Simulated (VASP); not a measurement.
Wanted: the native input for a VASP 6.6.1 run.

| Property | Result |
| --- | --- |
| Task | single point |
| Functional | PBEsol |
| Potentials or basis | VASP PAW PBE potentials, release 64 (Sr_sv, Ti_sv, O) |
| Cutoff | 600 eV |
| k mesh | 6 × 6 × 6 |
| Occupations | gaussian, width 0.1 eV |
| Spin | no spin polarisation |
| Dipole correction | no |
| Further INCAR settings | ALGO = Normal; EDIFF = 1e-06; NBANDS = 28 |

The structure of SrTiO3 lies in POSCAR:

```
SrTiO3
1.0
    3.9127013100      0.0000000000      0.0000000000
    0.0000000000      3.9127013100      0.0000000000
    0.0000000000      0.0000000000      3.9127013100
Sr Ti O
1 1 3
Direct
    0.0000000000      0.0000000000      0.0000000000
    0.5000000000      0.5000000000      0.5000000000
    0.5000000000      0.5000000000      0.0000000000
    0.5000000000      0.0000000000      0.5000000000
    0.0000000000      0.5000000000      0.5000000000
```

These files were run (other wordings do the same):

INCAR

```
SYSTEM = SrTiO3
ALGO = Normal
EDIFF = 1E-6
ENCUT = 600
GGA = PS
GGA_COMPAT = .False.
ISIF = 2
ISMEAR = 0
LASPH = .True.
LCHARG = .True.
LELF = .True.
LREAL = .False.
LVHAR = .True.
LWAVE = .False.
NBANDS = 28
NELM = 120
PREC = Accurate
SIGMA = 0.1
```

KPOINTS

```
k-points
0
Gamma
  6 6 6
  0 0 0
```

Potentials or basis: VASP PAW PBE potentials, release 64 (Sr_sv, Ti_sv, O).

Command:

```bash
$ cat potpaw_PBE.64/Sr_sv/POTCAR potpaw_PBE.64/Ti_sv/POTCAR potpaw_PBE.64/O/POTCAR > POTCAR
$ mpirun -np 1 vasp_std > vasp.out
```

Results of the run:

The pressure is -2.5 GPa and the band gap on the k mesh is 1.79 eV (least direct gap 2.15 eV).

Caveat: the PAW data sets were made with another functional, which shifts forces and pressure a little.

Run time: 37 s on 1 thread of Intel Xeon 8481C, on a shared host, peak memory 0.2 GiB.
